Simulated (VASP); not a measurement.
# TiO2 in VASP: a series of runs, part 2 of 2

VASP 6.6.1. The steps go on from the part before.

### 4 Single point, PBE+D3(BJ)

Contents of INCAR:

```
SYSTEM = TiO2
ALGO = Normal ; DIPOL = 0.5 0.5 0.500
EDIFF = 1E-6 ; ENCUT = 520
GGA = PE ; GGA_COMPAT = .FALSE.
IDIPOL = 3 ; ISIF = 2
ISMEAR = 0 ; IVDW = 12
LASPH = .TRUE. ; LCHARG = .TRUE.
LDIPOL = .TRUE. ; LELF = .TRUE.
LREAL = .FALSE. ; LVACPOTAV = .TRUE.
LVHAR = .TRUE. ; LWAVE = .FALSE.
NBANDS = 19 ; NELM = 120
NELMDL = -8 ; PREC = Accurate
SIGMA = 0.02
```

Contents of KPOINTS:

```
k-points
0
G
  9 9 1
  0 0 0
```

Contents of POSCAR:

```
TiO2
1.0
    2.9270000000      0.0000000000      0.0000000000
   -1.4635000000      2.5348563569      0.0000000000
    0.0000000000      0.0000000000     32.0000000000
Ti O
1 2
Direct
    0.0000000000      0.0000000000      0.5000000000
    0.3333333333      0.6666666667      0.5289687500
    0.6666666667      0.3333333333      0.4710312500
```

Potentials or basis: VASP PAW PBE potentials, release 64 (Ti_sv, O).

Command:

```
$ cat potpaw_PBE.64/Ti_sv/POTCAR potpaw_PBE.64/O/POTCAR > POTCAR
$ mpirun -np 1 vasp_std > vasp.out
```

OUTCAR:

```text
SYSTEM = TiO2
   EDIFF = 1E-6
   ENCUT = 520
   GGA = PE
   ISIF = 2
   ISMEAR = 0
   IVDW = 12
   LASPH = .TRUE.
   LREAL = .FALSE.
   NELM = 120
   NELMDL = -8
   PREC = Accurate
 IVDW          = 12

 ion  position               nearest neighbor table
   1  0.000  0.000  0.500-   2 1.93   3 1.93   3 1.93   2 1.93   3 1.93   2 1.93
   2  0.333  0.667  0.529-   1 1.93   1 1.93   1 1.93
   3  0.667  0.333  0.471-   1 1.93   1 1.93   1 1.93

  LATTYP: Found a hexagonal cell.
 ALAT       =     2.9270000000
 C/A-ratio  =    10.9326955928

[... 450 lines left out ...]

  FORCE on cell =-STRESS in cart. coord.  units (eV):
  Direction    XX          YY          ZZ          XY          YZ          ZX
  --------------------------------------------------------------------------------------
  -------------------------------------------------------------------------------------
  Total       3.72995     3.72995     2.63127    -0.00000     0.00000     0.00000
  in kB      25.17024    25.17024    17.75617    -0.00000     0.00000     0.00000
  external pressure =       22.70 kB  Pullay stress =        0.00 kB

 VOLUME and BASIS-vectors are now :
 -----------------------------------------------------------------------------
  energy-cutoff  :      520.00
  volume of cell :      237.42
      direct lattice vectors                 reciprocal lattice vectors
     2.927000000  0.000000000  0.000000000     0.341646737  0.197249836  0.000000000
    -1.463500000  2.534856357  0.000000000     0.000000000  0.394499671  0.000000000
     0.000000000  0.000000000 32.000000000     0.000000000  0.000000000  0.031250000

 POSITION                                       TOTAL-FORCE (eV/Angst)
 -----------------------------------------------------------------------------------
      0.00000      0.00000     16.00000         0.000000      0.000000      0.000000
     -0.00000      1.68990     16.92700         0.000000      0.000000      1.448606
      1.46350      0.84495     15.07300        -0.000000     -0.000000     -1.448606
 -----------------------------------------------------------------------------------
    total drift:                                0.000000      0.000000      0.000000

  FREE ENERGIE OF THE ION-ELECTRON SYSTEM (eV)
  ---------------------------------------------------
  free  energy   TOTEN  =       -26.7712511960 eV

  energy  without entropy=      -26.7712511960  energy(sigma->0) =      -26.77125120

 vacuum level on the upper side and lower side of the slab         1.606         1.606
```

OSZICAR:

```text
N       E                     dE             d eps       ncg     rms          rms(c)
DAV:   1     0.230211031387E+03    0.23021E+03   -0.11514E+04   552   0.984E+02
DAV:   2     0.168275779359E+01   -0.22853E+03   -0.21797E+03   628   0.277E+02
DAV:   3    -0.331310032293E+02   -0.34814E+02   -0.34689E+02   710   0.114E+02
[... 21 lines left out ...]
DAV:  25    -0.263494736841E+02   -0.96128E-05   -0.54056E-07   474   0.682E-03    0.164E-03
DAV:  26    -0.263494835945E+02   -0.99104E-05   -0.63197E-07   461   0.464E-03    0.295E-03
DAV:  27    -0.263494867173E+02   -0.31228E-05   -0.66623E-07   449   0.567E-03    0.973E-04
DAV:  28    -0.263494881852E+02   -0.14678E-05   -0.63188E-08   403   0.209E-03    0.835E-04
DAV:  29    -0.263494885012E+02   -0.31605E-06   -0.67368E-09   402   0.720E-04
   1 F= -.26771251E+02 E0= -.26771251E+02  d E =-.116871E-19
```

stdout:

```text
POSCAR found type information on POSCAR TiO
 POSCAR found :  2 types and       3 ions
 scaLAPACK will be used
 LDA part: xc-table for (Slater+PW92), standard interpolation
 POSCAR, INCAR and KPOINTS ok, starting setup
 FFT: planning ... GRIDC
 FFT: planning ... GRID_SOFT
 FFT: planning ... GRID
 WAVECAR not read
 entering main loop
```

Run time: 77 s. Hardware: 1 thread of Intel Xeon 6975P-C (Granite Rapids), shared host; peak memory 0.38 GiB.

What came out:

- Free energy: -26.7713 eV
- Largest force: 1.449 eV/Å
- Band gap on the k mesh: 2.93 eV (least direct gap 3.08 eV)
- Dispersion energy per atom: -0.141 eV
- Ionisation potential of the upper face: 8.23 eV

Forces on the atoms (eV/Å):
```
Ti   0.000  0.000  0.000
O    0.000  0.000  1.449
O    0.000  0.000 -1.449
```

### 5 Single point, PBE+D3(BJ)

Contents of INCAR:

```
ALGO = Normal ; DIPOL = 0.5 0.5 0.500
EDIFF = 1E-6 ; ENCUT = 520
GGA = PE ; GGA_COMPAT = F
IDIPOL = 3 ; ISIF = 2
ISMEAR = 0 ; IVDW = 12
LASPH = T ; LCHARG = F
LDIPOL = T ; LREAL = F
LWAVE = F ; NBANDS = 19
NELM = 120 ; NELMDL = -8
PREC = Accurate ; SIGMA = 0.02
```

Contents of KPOINTS:

```
k-points
0
Gamma
  9 9 1
```

Contents of POSCAR:

```
TiO2
1.0
    2.9270000000      0.0000000000      0.0000000000
   -1.4635000000      2.5348563569      0.0000000000
    0.0000000000      0.0000000000     32.0000000000
Ti O
1 2
Direct
    0.0000000000      0.0000000000      0.5000000000
    0.3333333333      0.6666666667      0.5302812500
    0.6666666667      0.3333333333      0.4697187500
```

Potentials or basis: VASP PAW PBE potentials, release 64 (Ti_sv, O).

Command:

```
$ cat potpaw_PBE.64/Ti_sv/POTCAR potpaw_PBE.64/O/POTCAR > POTCAR
$ mpirun -np 1 vasp_std > vasp.out
```

OUTCAR:

```text
EDIFF = 1E-6
   ENCUT = 520
   GGA = PE
   ISIF = 2
   ISMEAR = 0
   IVDW = 12
   LASPH = T
   LREAL = F
   NELM = 120
   NELMDL = -8
   PREC = Accurate
 IVDW          = 12

 ion  position               nearest neighbor table
   1  0.000  0.000  0.500-   2 1.95   3 1.95   3 1.95   2 1.95   3 1.95   2 1.95
   2  0.333  0.667  0.530-   1 1.95   1 1.95   1 1.95
   3  0.667  0.333  0.470-   1 1.95   1 1.95   1 1.95

  LATTYP: Found a hexagonal cell.
 ALAT       =     2.9270000000
 C/A-ratio  =    10.9326955928

  Lattice vectors:

[... 448 lines left out ...]

  FORCE on cell =-STRESS in cart. coord.  units (eV):
  Direction    XX          YY          ZZ          XY          YZ          ZX
  --------------------------------------------------------------------------------------
  -------------------------------------------------------------------------------------
  Total       2.45025     2.45025     0.93700    -0.00000     0.00000     0.00000
  in kB      16.53462    16.53462     6.32298    -0.00000     0.00000     0.00000
  external pressure =       13.13 kB  Pullay stress =        0.00 kB

 VOLUME and BASIS-vectors are now :
 -----------------------------------------------------------------------------
  energy-cutoff  :      520.00
  volume of cell :      237.42
      direct lattice vectors                 reciprocal lattice vectors
     2.927000000  0.000000000  0.000000000     0.341646737  0.197249836  0.000000000
    -1.463500000  2.534856357  0.000000000     0.000000000  0.394499671  0.000000000
     0.000000000  0.000000000 32.000000000     0.000000000  0.000000000  0.031250000

 POSITION                                       TOTAL-FORCE (eV/Angst)
 -----------------------------------------------------------------------------------
      0.00000      0.00000     16.00000        -0.000000      0.000000      0.000000
     -0.00000      1.68990     16.96900        -0.000000      0.000000      0.510607
      1.46350      0.84495     15.03100         0.000000     -0.000000     -0.510607
 -----------------------------------------------------------------------------------
    total drift:                                0.000000      0.000000      0.000000

  FREE ENERGIE OF THE ION-ELECTRON SYSTEM (eV)
  ---------------------------------------------------
  free  energy   TOTEN  =       -26.8531730534 eV

  energy  without entropy=      -26.8531730534  energy(sigma->0) =      -26.85317305

 vacuum level on the upper side and lower side of the slab         1.620         1.620
```

OSZICAR:

```text
N       E                     dE             d eps       ncg     rms          rms(c)
DAV:   1     0.228016494345E+03    0.22802E+03   -0.11500E+04   552   0.984E+02
DAV:   2     0.214674158296E+01   -0.22587E+03   -0.21598E+03   634   0.276E+02
DAV:   3    -0.331284186908E+02   -0.35275E+02   -0.35141E+02   716   0.114E+02
[... 20 lines left out ...]
DAV:  24    -0.264330508014E+02   -0.32847E-04   -0.23869E-06   537   0.139E-02    0.632E-03
DAV:  25    -0.264330687289E+02   -0.17927E-04   -0.79461E-06   585   0.186E-02    0.545E-03
DAV:  26    -0.264330747340E+02   -0.60051E-05   -0.74837E-07   447   0.572E-03    0.309E-03
DAV:  27    -0.264330781527E+02   -0.34187E-05   -0.30338E-07   417   0.490E-03    0.276E-04
DAV:  28    -0.264330790823E+02   -0.92952E-06   -0.39511E-08   385   0.165E-03
   1 F= -.26853173E+02 E0= -.26853173E+02  d E =-.543554E-84
```

stdout:

```text
POSCAR found type information on POSCAR TiO
 POSCAR found :  2 types and       3 ions
 scaLAPACK will be used
 LDA part: xc-table for (Slater+PW92), standard interpolation
 POSCAR, INCAR and KPOINTS ok, starting setup
 FFT: planning ... GRIDC
 FFT: planning ... GRID_SOFT
 FFT: planning ... GRID
 WAVECAR not read
 entering main loop
```

It took 68 s on 1 thread of Intel Xeon 6975P-C (Granite Rapids), shared host; peak memory 0.37 GiB.

Results:

- Free energy: -26.8532 eV
- Largest force: 0.511 eV/Å
- Band gap on the k mesh: 2.92 eV (least direct gap 3.00 eV)
- Dispersion energy per atom: -0.140 eV

Forces on the atoms (eV/Å):
```
Ti   0.000  0.000  0.000
O    0.000  0.000  0.511
O    0.000  0.000 -0.511
```

### 6 Overview

| cell | gap on the mesh (eV) | largest force (eV/Å) |
| --- | --- | --- |
| as given, atomic positions A | 2.90 | 0.06 |
| as given, atomic positions B | 2.86 | 0.79 |
| as given, atomic positions C | 2.93 | 1.45 |
| as given, atomic positions D | 2.92 | 0.51 |

Alike in all rows: task single point; level PBE+D3(BJ); potentials or basis VASP PAW PBE potentials, release 64 (Ti_sv, O); no spin polarisation; k mesh 9 × 9 × 1; cutoff (eV) 520; smearing gaussian 0.02 eV.

Absolute energies hang on the potentials; compare differences alone.
